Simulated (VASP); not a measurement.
# C (P6_3/mmc) in VASP: notebook, part 2 of 2

VASP 6.6.1. Earlier steps stand in the parts before.

## 3. Single point, LDA (atoms displaced along a vibrational mode, the cell strained)

INCAR reads:

```
SYSTEM = C
PREC = Accurate
ENCUT = 520
EDIFF = 1E-6
ISMEAR = 0
SIGMA = 0.05
LREAL = .FALSE.
LASPH = .TRUE.
NELM = 100
ALGO = Normal
ISIF = 2
LWAVE = .FALSE.
LCHARG = .FALSE.
GGA = CA
NBANDS = 26
```

KPOINTS reads:

```
regular mesh
0
G
  12 12 4
  0 0 0
```

POSCAR reads:

```
C
1.0
    2.4024880687      0.0000000000      0.0000000000
   -1.2012440343      2.0806156998      0.0000000000
    0.0000000000      0.0000000000      8.7892647126
C
8
Direct
    0.0000000000      0.0000000000      0.1002408971
    0.0000000000      0.0000000000      0.6002408971
    0.0000000000      0.0000000000      0.3997591029
    0.0000000000      0.0000000000      0.8997591029
    0.3333333333      0.6666666667      0.1498652280
    0.6666666667      0.3333333333      0.6498652280
    0.3333333333      0.6666666667      0.3501347720
    0.6666666667      0.3333333333      0.8501347720
```

Potentials or basis: VASP PAW LDA potentials, release 64 (C).

Launch:

```sh
$ cat potpaw_LDA.64/C/POTCAR > POTCAR
$ mpirun -np 1 vasp_std > vasp.out
```

OUTCAR:

```text
SYSTEM = C
   PREC = Accurate
   ENCUT = 520
   EDIFF = 1E-6
   ISMEAR = 0
   LREAL = .FALSE.
   LASPH = .TRUE.
   NELM = 100
   ISIF = 2
   GGA = CA

 ion  position               nearest neighbor table
   1  0.000  0.000  0.100-   5 1.45   5 1.45   5 1.45   4 1.76
   2  0.000  0.000  0.600-   6 1.45   6 1.45   6 1.45   3 1.76
   3  0.000  0.000  0.400-   7 1.45   7 1.45   7 1.45   2 1.76
   4  0.000  0.000  0.900-   8 1.45   8 1.45   8 1.45   1 1.76
   5  0.333  0.667  0.150-   1 1.45   1 1.45   1 1.45   7 1.76
   6  0.667  0.333  0.650-   2 1.45   2 1.45   2 1.45   8 1.76
   7  0.333  0.667  0.350-   3 1.45   3 1.45   3 1.45   5 1.76
   8  0.667  0.333  0.850-   4 1.45   4 1.45   4 1.45   6 1.76

  LATTYP: Found a hexagonal cell.
 ALAT       =     2.4024880687
 C/A-ratio  =     3.6584009832

  Lattice vectors:

 A1 = (   2.4024880687,   0.0000000000,   0.0000000000)
 A2 = (  -1.2012440343,   2.0806156998,   0.0000000000)
 A3 = (   0.0000000000,   0.0000000000,   8.7892647126)

Analysis of symmetry for initial positions (statically):
=====================================================================
 Subroutine PRICEL returns:
 Original cell was already a primitive cell.

 Routine SETGRP: Setting up the symmetry group for a
 hexagonal supercell.

 Subroutine GETGRP returns: Found 24 space group operations
 (whereof 12 operations were pure point group operations)
 out of a pool of 24 trial point group operations.

The static configuration has the point symmetry D_3d.
 The point group associated with its full space group is D_6h.

Analysis of symmetry for dynamics (positions and initial velocities):
=====================================================================
 Subroutine PRICEL returns:
 Original cell was already a primitive cell.

 Routine SETGRP: Setting up the symmetry group for a
 hexagonal supercell.

 Subroutine GETGRP returns: Found 24 space group operations
 (whereof 12 operations were pure point group operations)
 out of a pool of 24 trial point group operations.

The dynamic configuration has the point symmetry D_3d.
 The point group associated with its full space group is D_6h.

 Subroutine INISYM returns: Found 24 space group operations
 (whereof 12 operations are pure point group operations),
 and found     1 'primitive' translations

----------------------------------------------------------------------------------------

                                     Primitive cell

  volume of cell :      43.9345

  direct lattice vectors                    reciprocal lattice vectors
     2.402488069  0.000000000  0.000000000     0.416235158  0.240313480  0.000000000
    -1.201244034  2.080615700  0.000000000     0.000000000  0.480626961  0.000000000
     0.000000000  0.000000000  8.789264713     0.000000000  0.000000000  0.113775160

  length of vectors
     2.402488069  2.402488069  8.789264713     0.480626961  0.480626961  0.113775160

  position of ions in fractional coordinates (direct lattice)
     0.000000000  0.000000000  0.100240897
     0.000000000  0.000000000  0.600240897
     0.000000000  0.000000000  0.399759103
     0.000000000  0.000000000  0.899759103
     0.333333333  0.666666667  0.149865228
     0.666666667  0.333333333  0.649865228
     0.333333333  0.666666667  0.350134772
[... 40 lines left out ...]
            Coordinates               Weight
  0.000000  0.000000  0.000000      1.000000
  0.083333  0.000000  0.000000      6.000000
  0.166667  0.000000  0.000000      6.000000
  0.250000  0.000000  0.000000      6.000000
  0.333333  0.000000  0.000000      6.000000
  0.416667  0.000000  0.000000      6.000000
[... 16 lines left out ...]
  0.250000  0.000000  0.250000     12.000000
  0.333333  0.000000  0.250000     12.000000
 [... further k-points ...]
   k-points           NKPTS =     57   k-points in BZ     NKDIM =     57   number of bands    NBANDS=     26
   number of dos      NEDOS =    301   number of ions     NIONS =      8
   total plane-waves  NPLWV =  22680
   dimension x,y,z NGX =    18 NGY =   18 NGZ =   70
   dimension x,y,z NGXF=    36 NGYF=   36 NGZF=  140
   ions per type =               8
   NGX,Y,Z   is equivalent  to a cutoff of  12.46, 12.46, 13.24 a.u.
   NGXF,Y,Z  is equivalent  to a cutoff of  24.91, 24.91, 26.48 a.u.
 SYSTEM =  C
   PREC   = accura    normal or accurate (medium, high low for compatibility)
   ISTART =      0    job   : 0-new  1-cont  2-samecut
   ICHARG =      2    charge: 1-file 2-atom 10-const
   ISPIN  =      1    spin polarized calculation?
   LNONCOLLINEAR =      F non collinear calculations
   LSORBIT =      F    spin-orbit coupling
   LASPH  =      T    aspherical Exc in radial PAW
   ENCUT  =  520.0 eV  38.22 Ry    6.18 a.u.   4.47  4.47 16.34*2*pi/ulx,y,z
   NELM   =    100;   NELMIN=  2; NELMDL= -5     # of ELM steps
   EDIFF  = 0.1E-05   stopping-criterion for ELM
   LREAL  =      F    real-space projection
   EDIFFG = 0.1E-04   stopping-criterion for IOM
   NSW    =      0    number of steps for IOM
   IBRION =     -1    ionic relax: 0-MD 1-quasi-New 2-CG
   NFREE  =      0    steps in history (QN), initial steepest desc. (CG)
   ISIF   =      2    stress and relaxation
   ISYM   =      2    0-nonsym 1-usesym 2-fastsym
   POTIM  = 0.5000    time-step for ionic-motion
   TEBEG  =    0.0;   TEEND  =   0.0 temperature during run
   PSTRESS=    0.0 pullay stress
   NELECT =      32.0000    total number of electrons
   NUPDOWN=      -1.0000    fix difference up-down
   EMIN   =  10.00;   EMAX   =-10.00  energy-range for DOS
   EFERMI =   0.00;   METHOD = LEGACY
   ISMEAR =     0;   SIGMA  =   0.05  broadening in eV -4-tet -1-fermi 0-gaus
   EFERMI_NEDOS =   21; number of points for ismear=-14 and -15
   IALGO  =     38    algorithm
   IMIX   =      4    mixing-type and parameters
     AMIX     =   0.40;   BMIX     =  1.00
     AMIX_MAG =   1.60;   BMIX_MAG =  1.00
  volume/ion in A,a.u.               =       5.49        37.06
  Fermi-wavevector in a.u.,A,eV,Ry     =   1.472955  2.783482 29.519169  2.169598
  Thomas-Fermi vector in A             =   2.587907
   LORBIT       =      0    0 simple, 1 ext, 2 COOP (PROOUT), +10 PAW based schemes
   GGA     = CA    functional components
   LHFCALC =     F    Hartree Fock is set to
   AEXX    =    0.0000 exact exchange contribution
   IVDW    =     0    specifies the selected vdW correction
   LEPSILON=     F    determine dielectric tensor
   LRPA    =     F    only Hartree local field effects (RPA)
 non-spin polarized calculation
 Gauss-broadening in eV      SIGMA  =   0.05
  energy-cutoff  :      520.00
  volume of cell :       43.93
 maximum number of plane-waves:      1215
 NGX is ok and might be reduce to    18

 number of electron      32.0000008 magnetization

 Free energy of the ion-electron system (eV)
  ---------------------------------------------------
  ext. energy  EPLUGINS =         0.00000000
  ---------------------------------------------------
  free energy    TOTEN  =       -79.14904122 eV

  energy without entropy =      -79.14903552  energy(sigma->0) =      -79.14903837

 E-fermi :  11.6662     XC(G=0): -13.6266

 val. band max:       11.5591951059   @ k =   0.0833   0.0000   0.0000
 cond. band min:      11.7543396165   @ k =   0.0000   0.0000   0.0000
 fundamental gap:      0.1951445106
 Fermi energy:        11.6662114260

 k-point     1 :       0.0000    0.0000    0.0000
  band No.  band energies     occupation
      1     -11.7428      2.00000
      2     -10.3172      2.00000
      3     -10.2910      2.00000
      4      -7.4907      2.00000
      5      -2.9539      2.00000
      6       2.6096      2.00000
[... 685 lines left out ...]
     25      21.5243      0.00000
     26      22.7175      0.00000

 [... further k-points ...]
[... 5 lines left out ...]
  --------------------------------------------------------------------------------------
  -------------------------------------------------------------------------------------
  Total       15.5944563     15.5944563    -12.2378624      0.0000000      0.0000000      0.0000000
  in kB      568.6894401    568.6894401   -446.2831519      0.0000000      0.0000000      0.0000000
  external PRESSURE =     230.3652428 kB  Pullay stress =       0.0000000 kB

 VOLUME and BASIS-vectors are now :
 -----------------------------------------------------------------------------
  energy-cutoff  :      520.00
  volume of cell :       43.93
      direct lattice vectors                 reciprocal lattice vectors
     2.402488069  0.000000000  0.000000000     0.416235158  0.240313480  0.000000000
    -1.201244034  2.080615700  0.000000000     0.000000000  0.480626961  0.000000000
     0.000000000  0.000000000  8.789264713     0.000000000  0.000000000  0.113775160

 POSITION                                       TOTAL-FORCE (eV/Angst)
 -----------------------------------------------------------------------------------
      0.00000      0.00000      0.88104        -0.000000     -0.000000     -2.420255
      0.00000      0.00000      5.27568         0.000000     -0.000000     -2.420255
      0.00000      0.00000      3.51359        -0.000000      0.000000      2.420255
      0.00000      0.00000      7.90822        -0.000000      0.000000      2.420255
     -0.00000      1.38708      1.31721        -0.000000     -0.000000      2.052619
      1.20124      0.69354      5.71184         0.000000      0.000000      2.052619
     -0.00000      1.38708      3.07743        -0.000000     -0.000000     -2.052619
      1.20124      0.69354      7.47206         0.000000     -0.000000     -2.052619
 -----------------------------------------------------------------------------------
    total drift:                                0.000000      0.000000      0.000000

  FREE ENERGIE OF THE ION-ELECTRON SYSTEM (eV)
  ---------------------------------------------------
  free  energy   TOTEN  =       -79.1490412215 eV

  energy  without entropy=      -79.1490355166  energy(sigma->0) =      -79.14903837
```

Wall time 62 s (1 thread of Intel Xeon 8481C, shared host); peak memory 0.16 GiB.

Results:

* Free energy: -79.1490 eV
* Pressure: 23.0 GPa
* Largest force: 2.420 eV/Å
* Band gap on the k mesh: 0.20 eV (least direct gap 0.23 eV)

Forces in eV/Å, atoms in the order of the input:
```
C    0.000  0.000 -2.420
C    0.000  0.000 -2.420
C    0.000  0.000  2.420
C    0.000  0.000  2.420
C    0.000  0.000  2.053
C    0.000  0.000  2.053
C    0.000  0.000 -2.053
C    0.000  0.000 -2.053
```

Caveat: the cell differs from its parent crystal (atoms displaced along a vibrational mode, the cell strained); the stress differs along the axes, from -45 to 57 GPa; forces of over 1 eV/Å act on the atoms, so gaps and moduli don't describe the material at rest. A k mesh can miss the band edges.
